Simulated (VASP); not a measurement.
Runs of VASP 6.6.1 on Fe. The structure is that of space group Im-3m (No. 229), or close to it. The cells are those of the table. 

```csv
task,cell,gap on the mesh (eV),pressure (GPa),moment (μB)
single point,"a = 2.434 Å, angles 109.5°, 1 atom",none,(b),2.20
relaxation of cell and atoms,"relaxed to 20 GPa from a = 2.499 Å, angles 109.5°, 1 atom",none,19.9,2.16
relaxation of cell and atoms,"relaxed from a = 2.499 Å, angles 109.5°, 1 atom",none,0.1,2.23
relaxation of cell and atoms,"relaxed to 30 GPa from a = 2.499 Å, angles 109.5°, 1 atom",none,30.0,2.08
single point,"a = 2.346 Å, angles 109.5°, 1 atom",none,39.5,(a)
```

Alike in all rows: level revPBE; potentials or basis VASP PAW PBE potentials, release 64 (Fe); spin collinear, ferromagnetic start; k mesh 13 × 13 × 13, shifted; cutoff (eV) 600; smearing fermi-dirac 0.02 eV.

Problem. Fill in the values left out.

Solution. (a) 1.98; (b) 9.8.

Caveats: the PAW data sets were made with another functional, which shifts forces and pressure a little; the cell stands under pressure (at least some runs); the cell is relaxed towards a set pressure, so the run minimises the enthalpy, not the energy (at least some runs).

A gap of «none» marks levels without a gap at the run's occupations.

Wall-clock times: revPBE single point (2 runs), 14 to 27 s each; revPBE cell relaxation (3 runs), 54 to 80 s each. They ran on one MPI rank of Intel Xeon (Emerald Rapids) or Intel Xeon 8481C. Launch command: `mpirun -np 1 vasp_std > vasp.out`. The times give a sense of scale, and aren't a controlled comparison. The hosts were shared, so the times are rough.
